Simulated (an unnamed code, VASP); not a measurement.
One calculation of Cd2Te3, two programs

File INCAR:

```
SYSTEM = Cd2Te3
PREC = Accurate
ENCUT = 600
EDIFF = 1E-7
ISMEAR = 0
SIGMA = 0.1
LREAL = .FALSE.
LASPH = .TRUE.
NELM = 100
ALGO = Fast
ISIF = 3
LWAVE = .FALSE.
LCHARG = .FALSE.
GGA = PE
IBRION = 2
NSW = 100
EDIFFG = -0.01
```

The input KPOINTS:

```
Automatic mesh
0
G
  12 12 4
  0 0 0
```

File POSCAR:

```
Cd2Te3
1.0
    4.2470007083      0.0000000000      0.0000000000
   -2.1235003542      3.6780105033      0.0000000000
    0.0000000000      0.0000000000      9.4987585568
Cd Te
2 3
Direct
    0.3333333333      0.6666666667      0.1943224120
    0.6666666667      0.3333333333      0.8056775880
    0.0000000000      0.0000000000      0.0000000000
    0.3333333333      0.6666666667      0.6298807573
    0.6666666667      0.3333333333      0.3701192427
```

Input for the unnamed code:

```yaml
crystal:
  lattice:
    - [4.2470007083, 0.0, 0.0]
    - [-2.1235003542, 3.6780105033, 0.0]
    - [0.0, 0.0, 9.4987585568]
  atoms:
    - { symbol: Cd, position: [0.3333333333, 0.6666666667, 0.194322412] }
    - { symbol: Cd, position: [0.6666666667, 0.3333333333, 0.805677588] }
    - { symbol: Te, position: [0.0, 0.0, 0.0] }
    - { symbol: Te, position: [0.3333333333, 0.6666666667, 0.6298807573] }
    - { symbol: Te, position: [0.6666666667, 0.3333333333, 0.3701192427] }
basis:
  ecutwfc: 420
kpoints:
  mp_grid: { grid: [12, 12, 4] }
hamiltonian:
  xc: pbe
scf:
  occupations: { method: gaussian, width: 0.1 }
output:
  forces: true
  stress: true
  eigenvalues: true
relax:
  adjacent_minimum: "off"
  f_tol: 0.01
  max_steps: 80
  cell: { stress_tol: 0.05 }
```

Alike in both runs: task relaxation of cell and atoms; functional PBE; k mesh 12 × 12 × 4; occupations gaussian, width 0.1 eV; no spin polarisation.

```csv
,VASP,unnamed code
version,VASP 6.6.1,unnamed code
potentials or method,"VASP PAW PBE potentials, release 64 (Cd, Te)","scalar-relativistic, plane waves, PAW"
plane-wave cutoff (eV),600,420
valence electrons in the cell,42,88
```

```csv
,VASP,unnamed code,unnamed code less VASP
"gap on the k mesh at the Fermi level, each at its own relaxed structure (eV)",none,none,-
relaxed volume (Å³/atom),29.81,29.76,-0.051
relaxed length of the cell vector where the two differ most in proportion (Å),9.465,9.458,-0.0064
```

A gap of «none» marks a metal or a gap that the smearing closes. VASP's potentials hold 42 valence electrons a cell and the unnamed code's 88, so a difference there can come from the potentials and not from the codes.

Spin-orbit coupling is off throughout.

Run times:

|  | unnamed code | VASP |
| --- | --- | --- |
| wall time | 152 s | not given |
| run on | 1 thread | 1 core |
| processor | Intel Xeon Platinum 8375C (Ice Lake) | virtual AMD Turin |
| launch command | `dft run input.yaml --threads 1 --pin off --max-ram 2560MiB --backend cpu --events-out ev --progress --plain --runs-dir out` | `mpirun -np 1 vasp_std > vasp.out` |

Each run was timed once on a shared host, so it is rough. The unnamed code's time covers its whole relaxation, of 6 steps. The unnamed code was a development build. These times show the scale of the cost.
